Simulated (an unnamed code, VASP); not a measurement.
**CdO: VASP and the unnamed code over several settings**

```
Cd O
1.0
     0.00000    2.30154    2.30154
     2.30154    0.00000    2.30154
     2.30154    2.30154    0.00000
Cd O
1 1
Direct
  0.00000 0.00000 0.00000
  0.50000 0.50000 0.50000
```

Single points on this cell with VASP 6.6.1 and the unnamed code. Each row is one pair of runs. Alike in all rows: spin: off; k mesh: 10 × 10 × 10; smearing: fermi-dirac, width 0.05 eV; the unnamed code's potentials, cutoff: unnamed-code PAW, 420 eV.

| level | VASP's potentials, cutoff | gap on the k mesh at the Fermi level (eV), VASP | gap on the k mesh at the Fermi level (eV), the unnamed code | pressure (GPa), VASP | pressure (GPa), the unnamed code |
| --- | --- | --- | --- | --- | --- |
| LDA | VASP PAW LDA potentials, release 64 (Cd, O), 600 eV | none | none | 5.6 | 3.4 |
| PBE+D4 | VASP PAW PBE potentials, release 64 (Cd, O), 600 eV | none | none | 14.8 | 13.0 |
| revPBE | VASP PAW PBE potentials, release 64 (Cd, O), 600 eV | none | none | 22.4 | 20.6 |
| BLYP+D3(BJ) | VASP PAW PBE potentials, release 64 (Cd, O), 600 eV | none | none | 16.9 | 14.8 |

Pressure (GPa): the two programs differ by at most 2.17.

VASP's potentials hold 18 valence electrons a cell and the unnamed code's 26, so a difference there can come from the potentials and not from the codes.

A gap of «none» marks a metal or a gap that the smearing closes.

Wall times: revPBE single point in the unnamed code, 0.79 s on 2 threads. Between them, the runs used 1 to 2 threads of various Arm Neoverse and Intel Xeon processors. The hosts were shared with other jobs. The unnamed code was a development build.
